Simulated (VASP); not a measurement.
# Cr2W (P6/mmm) in VASP: a series of runs

Runs on Cr2W. Level: PBE. Tasks: single point, relaxation of cell and atoms.

All numbers are computed with VASP 6.6.1; they aren't measurements. Logs are shortened: lines on timing, memory, paths and dates and some standing lists are left out, and cuts for length are marked.

**1. The cell of the first run**

Symmetry: P6/mmm, No. 191, hexagonal system. Conventional cell: a = 4.371 Å, b = 4.371 Å, c = 2.461 Å, α = 90.00°, β = 90.00°, γ = 120.00°. Cr (site symmetry -6m2) has 5 Cr at 2.46 to 2.52 Å and 6 W at 2.81 Å within 3.2 Å. W (site symmetry 6/mmm) has 2 W at 2.46 Å and 12 Cr at 2.81 Å within 3.2 Å.

**2. Single point, PBE**

Input file INCAR:

```
SYSTEM = Cr2W
PREC = Accurate
ENCUT = 520
EDIFF = 1E-7
ISMEAR = 0
SIGMA = 0.1
LREAL = .FALSE.
LASPH = .TRUE.
NELM = 100
ALGO = Fast
ISIF = 2
LWAVE = .FALSE.
LCHARG = .FALSE.
GGA = PE
NBANDS = 26
```

Input file KPOINTS:

```
regular mesh
0
G
  12 12 18
  0 0 0
```

Input file POSCAR:

```
Cr2W
1.0
    4.3709019467      0.0000000000      0.0000000000
   -2.1854509733      3.7853121233      0.0000000000
    0.0000000000      0.0000000000      2.4608489724
Cr W
2 1
Direct
    0.3333333333      0.6666666667      0.5000000000
    0.6666666667      0.3333333333      0.5000000000
    0.0000000000      0.0000000000      0.0000000000
```

Potentials or basis: VASP PAW PBE potentials, release 64 (Cr_pv, W_sv).

Started as:

```bash
$ cat potpaw_PBE.64/Cr_pv/POTCAR potpaw_PBE.64/W_sv/POTCAR > POTCAR
$ mpirun -np 1 vasp_std > vasp.out
```

OUTCAR:

```text
SYSTEM = Cr2W
   PREC = Accurate
   ENCUT = 520
   EDIFF = 1E-7
   ISMEAR = 0
   LREAL = .FALSE.
   LASPH = .TRUE.
   NELM = 100
   ISIF = 2
   GGA = PE

 ion  position               nearest neighbor table
   1  0.333  0.667  0.500-   2 2.52   2 2.52   2 2.52   3 2.81   3 2.81   3 2.81   3 2.81   3 2.81
                             3 2.81
   2  0.667  0.333  0.500-   1 2.52   1 2.52   1 2.52   3 2.81   3 2.81   3 2.81   3 2.81   3 2.81
                             3 2.81
   3  0.000  0.000  0.000-   1 2.81   2 2.81   1 2.81   2 2.81   1 2.81   1 2.81   2 2.81   2 2.81
                             2 2.81   2 2.81   1 2.81   1 2.81

  LATTYP: Found a hexagonal cell.
 ALAT       =     4.3709019467
 C/A-ratio  =     0.5630071327

  Lattice vectors:

 A1 = (   4.3709019467,   0.0000000000,   0.0000000000)
 A2 = (  -2.1854509733,   3.7853121233,   0.0000000000)
 A3 = (   0.0000000000,   0.0000000000,   2.4608489724)

Analysis of symmetry for initial positions (statically):
=====================================================================
 Subroutine PRICEL returns:
 Original cell was already a primitive cell.

 Routine SETGRP: Setting up the symmetry group for a
 hexagonal supercell.

 Subroutine GETGRP returns: Found 24 space group operations
 (whereof 24 operations were pure point group operations)
 out of a pool of 24 trial point group operations.

The static configuration has the point symmetry D_6h.

Analysis of symmetry for dynamics (positions and initial velocities):
=====================================================================
 Subroutine PRICEL returns:
 Original cell was already a primitive cell.

 Routine SETGRP: Setting up the symmetry group for a
 hexagonal supercell.

 Subroutine GETGRP returns: Found 24 space group operations
 (whereof 24 operations were pure point group operations)
 out of a pool of 24 trial point group operations.

The dynamic configuration has the point symmetry D_6h.

 Subroutine INISYM returns: Found 24 space group operations
 (whereof 24 operations are pure point group operations),
 and found     1 'primitive' translations

----------------------------------------------------------------------------------------

                                     Primitive cell

  volume of cell :      40.7153

  direct lattice vectors                    reciprocal lattice vectors
     4.370901947  0.000000000  0.000000000     0.228785732  0.132089504  0.000000000
    -2.185450973  3.785312123  0.000000000     0.000000000  0.264179008  0.000000000
     0.000000000  0.000000000  2.460848972     0.000000000  0.000000000  0.406363825

  length of vectors
[... 88 lines left out ...]
   IBRION =     -1    ionic relax: 0-MD 1-quasi-New 2-CG
   NFREE  =      0    steps in history (QN), initial steepest desc. (CG)
   ISIF   =      2    stress and relaxation
   ISYM   =      2    0-nonsym 1-usesym 2-fastsym
   POTIM  = 0.5000    time-step for ionic-motion
   TEBEG  =    0.0;   TEEND  =   0.0 temperature during run
   PSTRESS=    0.0 pullay stress
   NELECT =      38.0000    total number of electrons
   NUPDOWN=      -1.0000    fix difference up-down
   EMIN   =  10.00;   EMAX   =-10.00  energy-range for DOS
   EFERMI =   0.00;   METHOD = LEGACY
   ISMEAR =     0;   SIGMA  =   0.10  broadening in eV -4-tet -1-fermi 0-gaus
   EFERMI_NEDOS =   21; number of points for ismear=-14 and -15
   IALGO  =     68    algorithm
   IMIX   =      4    mixing-type and parameters
     AMIX     =   0.40;   BMIX     =  1.00
     AMIX_MAG =   1.60;   BMIX_MAG =  1.00
  volume/ion in A,a.u.               =      13.57        91.59
  Fermi-wavevector in a.u.,A,eV,Ry     =   1.599865  3.023307 34.825056  2.559569
  Thomas-Fermi vector in A             =   2.697091
   LORBIT       =      0    0 simple, 1 ext, 2 COOP (PROOUT), +10 PAW based schemes
   GGA     = PE    functional components
   LHFCALC =     F    Hartree Fock is set to
   AEXX    =    0.0000 exact exchange contribution
   IVDW    =     0    specifies the selected vdW correction
   LEPSILON=     F    determine dielectric tensor
   LRPA    =     F    only Hartree local field effects (RPA)
 non-spin polarized calculation
 RMM-DIIS sequential band-by-band and
 Gauss-broadening in eV      SIGMA  =   0.10
  energy-cutoff  :      520.00
  volume of cell :       40.72
 maximum number of plane-waves:      1110
 NGX is ok and might be reduce to    36
   NGX = 17   NGY = 17   NGZ =  9

 number of electron      37.9999998 magnetization

 Free energy of the ion-electron system (eV)
  ---------------------------------------------------
  ext. energy  EPLUGINS =         0.00000000
  ---------------------------------------------------
  free energy    TOTEN  =       -30.64135822 eV

  energy without entropy =      -30.61567837  energy(sigma->0) =      -30.62851829

 E-fermi :  10.3630     XC(G=0): -13.3723

 val. band max:       10.3598199445   @ k =   0.2500   0.0833   0.3333
 cond. band min:      10.3633385299   @ k =   0.1667   0.0000   0.4444
 fundamental gap:      0.0035185854
 Fermi energy:        10.3630352297

 k-point     1 :       0.0000    0.0000    0.0000
  band No.  band energies     occupation
      1     -63.3919      2.00000
      2     -32.6698      2.00000
      3     -32.6698      2.00000
      4     -32.3401      2.00000
      5     -32.3401      2.00000
      6     -32.2740      2.00000
[... 685 lines left out ...]
     25      13.8026      0.00000
     26      14.2152      0.00000

 [... further k-points ...]

------------------------ aborting loop because EDIFF is reached ----------------------------------------

  FORCE on cell =-STRESS in cart. coord.  units (eV):
  Direction    XX          YY          ZZ          XY          YZ          ZX
  --------------------------------------------------------------------------------------
  -------------------------------------------------------------------------------------
  Total       -0.0001350     -0.0001350      0.1499547     -0.0000000      0.0000000      0.0000000
  in kB       -0.0053114     -0.0053114      5.9008275     -0.0000000      0.0000000      0.0000000
  external PRESSURE =       1.9634015 kB  Pullay stress =       0.0000000 kB

 VOLUME and BASIS-vectors are now :
 -----------------------------------------------------------------------------
  energy-cutoff  :      520.00
  volume of cell :       40.72
      direct lattice vectors                 reciprocal lattice vectors
     4.370901947  0.000000000  0.000000000     0.228785732  0.132089504  0.000000000
    -2.185450973  3.785312123  0.000000000     0.000000000  0.264179008  0.000000000
     0.000000000  0.000000000  2.460848972     0.000000000  0.000000000  0.406363825

 POSITION                                       TOTAL-FORCE (eV/Angst)
 -----------------------------------------------------------------------------------
     -0.00000      2.52354      1.23042        -0.000000      0.000000      0.000000
      2.18545      1.26177      1.23042         0.000000     -0.000000     -0.000000
      0.00000      0.00000      0.00000         0.000000      0.000000     -0.000000
 -----------------------------------------------------------------------------------
    total drift:                                0.000000      0.000000     -0.000000

  FREE ENERGIE OF THE ION-ELECTRON SYSTEM (eV)
  ---------------------------------------------------
  free  energy   TOTEN  =       -30.6413582164 eV

  energy  without entropy=      -30.6156783689  energy(sigma->0) =      -30.62851829
```

Wall time 6.2 min (1 thread of Oxide Virtual Turin-like, shared host); peak memory 0.27 GiB.

Results:

```
Free energy            : -30.6414 eV
Pressure               : 0.2 GPa
Band gap on the k mesh : zero (bands 19 and 20 overlap by 0.78 eV)
```

Caveat: spin-orbit coupling is left out, which moves the levels of the heavy elements; the run has no spin polarisation.

**3. Relaxation of cell and atoms, PBE**

Input file INCAR:

```
SYSTEM = Cr2W
PREC = Accurate
ENCUT = 600
EDIFF = 1E-6
ISMEAR = 0
SIGMA = 0.1
LREAL = .FALSE.
LASPH = .TRUE.
NELM = 80
ALGO = Fast
ISIF = 3
LWAVE = .FALSE.
LCHARG = .FALSE.
GGA = PE
IBRION = 2
NSW = 100
EDIFFG = -0.01
```

Input file KPOINTS:

```
Automatic mesh
0
G
  12 12 18
  0 0 0
```

Input file POSCAR:

```
Cr2W
1.0
    4.3984979626      0.0000000000      0.0000000000
   -2.1992489813      3.8092109741      0.0000000000
    0.0000000000      0.0000000000      2.4330216226
Cr W
2 1
Direct
    0.3333333333      0.6666666667      0.5000000000
    0.6666666667      0.3333333333      0.5000000000
    0.0000000000      0.0000000000      0.0000000000
```

Potentials or basis: VASP PAW PBE potentials, release 64 (Cr_pv, W_sv).

Started as:

```bash
$ cat potpaw_PBE.64/Cr_pv/POTCAR potpaw_PBE.64/W_sv/POTCAR > POTCAR
$ mpirun -np 1 vasp_std > vasp.out
```

OUTCAR:

```text
SYSTEM = Cr2W
   PREC = Accurate
   ENCUT = 600
   EDIFF = 1E-6
   ISMEAR = 0
   LREAL = .FALSE.
   LASPH = .TRUE.
   NELM = 80
   ISIF = 3
   GGA = PE
   IBRION = 2
   NSW = 100
   EDIFFG = -0.01

 ion  position               nearest neighbor table
   1  0.333  0.667  0.500-   2 2.54   2 2.54   2 2.54   3 2.82   3 2.82   3 2.82   3 2.82   3 2.82
                             3 2.82
   2  0.667  0.333  0.500-   1 2.54   1 2.54   1 2.54   3 2.82   3 2.82   3 2.82   3 2.82   3 2.82
                             3 2.82
   3  0.000  0.000  0.000-   1 2.82   2 2.82   1 2.82   2 2.82   1 2.82   1 2.82   2 2.82   2 2.82
                             2 2.82   2 2.82   1 2.82   1 2.82

  LATTYP: Found a hexagonal cell.
 ALAT       =     4.3984979626
 C/A-ratio  =     0.5531482891

  Lattice vectors:

 A1 = (   4.3984979626,   0.0000000000,   0.0000000000)
 A2 = (  -2.1992489813,   3.8092109741,   0.0000000000)
 A3 = (   0.0000000000,   0.0000000000,   2.4330216226)

Analysis of symmetry for initial positions (statically):
=====================================================================
 Subroutine PRICEL returns:
 Original cell was already a primitive cell.

 Routine SETGRP: Setting up the symmetry group for a
 hexagonal supercell.

 Subroutine GETGRP returns: Found 24 space group operations
 (whereof 24 operations were pure point group operations)
 out of a pool of 24 trial point group operations.

The static configuration has the point symmetry D_6h.

Analysis of symmetry for dynamics (positions and initial velocities):
=====================================================================
 Subroutine PRICEL returns:
 Original cell was already a primitive cell.

 Routine SETGRP: Setting up the symmetry group for a
 hexagonal supercell.

 Subroutine GETGRP returns: Found 24 space group operations
 (whereof 24 operations were pure point group operations)
 out of a pool of 24 trial point group operations.
[... 130 lines left out ...]
   AEXX    =    0.0000 exact exchange contribution
   IVDW    =     0    specifies the selected vdW correction
   LEPSILON=     F    determine dielectric tensor
   LRPA    =     F    only Hartree local field effects (RPA)
 conjugate gradient relaxation of ions
 non-spin polarized calculation
 RMM-DIIS sequential band-by-band and
 Gauss-broadening in eV      SIGMA  =   0.10
  energy-cutoff  :      600.00
  volume of cell :       40.76
 maximum number of plane-waves:      1390
 NGX is ok and might be reduce to    36
   NGX = 17   NGY = 17   NGZ =  9

--------------------------------------- Ionic step        1  -------------------------------------------

 number of electron      38.0000001 magnetization

 Free energy of the ion-electron system (eV)
  ---------------------------------------------------
  ext. energy  EPLUGINS =         0.00000000
  ---------------------------------------------------
  free energy    TOTEN  =       -30.62877226 eV

  energy without entropy =      -30.60478634  energy(sigma->0) =      -30.61677930

------------------------ aborting loop because EDIFF is reached ----------------------------------------

  FORCE on cell =-STRESS in cart. coord.  units (eV):
  Direction    XX          YY          ZZ          XY          YZ          ZX
  --------------------------------------------------------------------------------------
  -------------------------------------------------------------------------------------
  Total       -0.5417214     -0.5417214      1.4341655      0.0000000      0.0000000      0.0000000
  in kB      -21.2912527    -21.2912527     56.3669414      0.0000000      0.0000000      0.0000000
  external PRESSURE =       4.5948120 kB  Pullay stress =       0.0000000 kB
[... 135 lines left out ...]
--------------------------------------- Ionic step        5  -------------------------------------------

 number of electron      38.0000020 magnetization

 Free energy of the ion-electron system (eV)
  ---------------------------------------------------
  ext. energy  EPLUGINS =         0.00000000
  ---------------------------------------------------
  free energy    TOTEN  =       -30.64124665 eV

  energy without entropy =      -30.61537217  energy(sigma->0) =      -30.62830941

 E-fermi :  10.3603     XC(G=0): -13.3720

 val. band max:       10.3588962124   @ k =   0.4167   0.0833   0.2778
 cond. band min:      10.3623193908   @ k =   0.3333   0.1667   0.1667
 fundamental gap:      0.0034231784
 Fermi energy:        10.3603496583

 k-point     1 :       0.0000    0.0000    0.0000
  band No.  band energies     occupation
      1     -63.3923      2.00000
      2     -32.6709      2.00000
      3     -32.6709      2.00000
      4     -32.3395      2.00000
      5     -32.3395      2.00000
      6     -32.2776      2.00000
[... 613 lines left out ...]
     22      11.1696      0.00000
     23      11.9034      0.00000

 [... further k-points ...]

------------------------ aborting loop because EDIFF is reached ----------------------------------------

  FORCE on cell =-STRESS in cart. coord.  units (eV):
  Direction    XX          YY          ZZ          XY          YZ          ZX
  --------------------------------------------------------------------------------------
  -------------------------------------------------------------------------------------
  Total        0.0040924      0.0040924     -0.0244236      0.0000000     -0.0000000      0.0000000
  in kB        0.1610224      0.1610224     -0.9609935      0.0000000     -0.0000000      0.0000000
  external PRESSURE =      -0.2129829 kB  Pullay stress =       0.0000000 kB
[... 18 lines left out ...]
  FREE ENERGIE OF THE ION-ELECTRON SYSTEM (eV)
  ---------------------------------------------------
  free  energy   TOTEN  =       -30.6412466539 eV

  energy  without entropy=      -30.6153721724  energy(sigma->0) =      -30.62830941

 reached required accuracy - stopping structural energy minimisation
```

It took 22 min on 1 thread of Oxide Virtual Turin-like, shared host; peak memory 0.31 GiB.

What came out:

```yaml
Free_energy: -30.6412 eV
Relaxed_volume: 13.57 Å³/atom
Relaxed_cell: a = 4.368 Å, b = 4.368 Å, c = 2.464 Å, α = 90.00°, β = 90.00°, γ = 120.00°
Space_group_after_relaxing_to_0.1_Å: P6/mmm (No. 191)
Energy_gained_by_relaxing: 4.2 meV/atom
Ionic_steps: 5
Pressure_after_relaxing: 0.0 GPa
Band_gap_on_the_k_mesh: zero (bands 19 and 20 overlap by 0.77 eV)
```

Stress tensor (GPa, compression positive):
```
 0.02  0.00  0.00
 0.00  0.02  0.00
 0.00  0.00 -0.10
```

Step by step:
```tsv
step	energy change (eV)	largest force (eV/Å)	pressure (GPa)	volume (Å³)
1	0.0000	0.0000	0.46	40.76
2	-0.0062	0.0000	-1.97	40.98
3	-0.0119	0.0000	-0.97	40.89
4	-0.0111	0.0000	1.64	40.46
5	-0.0125	0.0000	-0.02	40.72
```

Final structure:
```
CELL_PARAMETERS angstrom
4.36819 0.00000 0.00000
-2.18410 3.78297 0.00000
0.00000 0.00000 2.46414
ATOMIC_POSITIONS crystal
Cr 0.33333 0.66667 0.50000
Cr 0.66667 0.33333 0.50000
W 0.00000 0.00000 0.00000
```

Levels at points of the mesh, in eV from the Fermi level:
| k point | band 17 | band 18 | band 19 | band 20 | band 21 | band 22 |
| --- | --- | --- | --- | --- | --- | --- |
| (0.00, 0.00, 0.00) | -1.64 | -1.57 | -0.16 | -0.16 | 0.89 | 0.89 |
| (0.50, 0.00, 0.00) | -1.71 | -1.52 | 0.45 | 0.60 | 1.02 | 1.40 |
| (0.00, 0.00, 0.50) | -0.51 | -0.51 | -0.04 | -0.04 | 2.47 | 2.47 |
| (0.50, 0.00, 0.50) | -1.21 | -0.22 | 0.07 | 0.61 | 0.92 | 1.23 |

Caveat: spin-orbit coupling is left out, which moves the levels of the heavy elements; the run has no spin polarisation.
